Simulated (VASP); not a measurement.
## RaSi: single point with PBEsol

The system is RaSi.

```xyz
2
Lattice="0.0000 3.4267 3.4267 3.4267 0.0000 3.4267 3.4267 3.4267 0.0000" Properties=species:S:1:pos:R:3 pbc="T T T"
Ra    3.4267    3.4267    3.4267
Si    0.0000    0.0000    0.0000
```

```json
{
  "Program": "VASP 6.6.1",
  "Task": "single point",
  "Functional": "PBEsol",
  "Potentials or basis": "VASP PAW PBE potentials, release 64 (Ra_sv, Si)",
  "Cutoff": "520 eV",
  "k mesh": "8 × 8 × 8",
  "Occupations": "gaussian, width 0.05 eV",
  "Spin": "no spin polarisation",
  "Dipole correction": "no",
  "k mesh for the DOS": "12 × 12 × 12",
  "Occupations for the DOS": "tetrahedron",
  "Further INCAR settings": "ALGO = Normal; EDIFF = 1e-07; NBANDS = 14"
}
```

| Property | Result |
| --- | --- |
| Valence electrons inside the program's atomic spheres | Ra 7.47; Si 1.60 |

Levels at points of the mesh, in eV from the Fermi level:
```tsv
k point	band 4	band 5	band 6	band 7	band 8	band 9	band 10	band 11
(0.00, 0.00, 0.00)	-10.84	-6.89	1.00	1.00	1.00	2.59	2.59	2.59
(0.50, 0.00, 0.00)	-10.88	-5.41	-2.06	-0.43	-0.43	3.75	5.15	5.43
(0.50, 0.50, 0.00)	-11.01	-6.36	0.02	0.74	0.74	0.86	4.23	4.74
```

Wall time 42 s on 1 thread of Intel(R) Xeon(R) 6975P-C (Granite Rapids), with other jobs on the host, peak memory 0.26 GiB.

Caveat: spin-orbit coupling is left out, which moves the levels of the heavy elements.
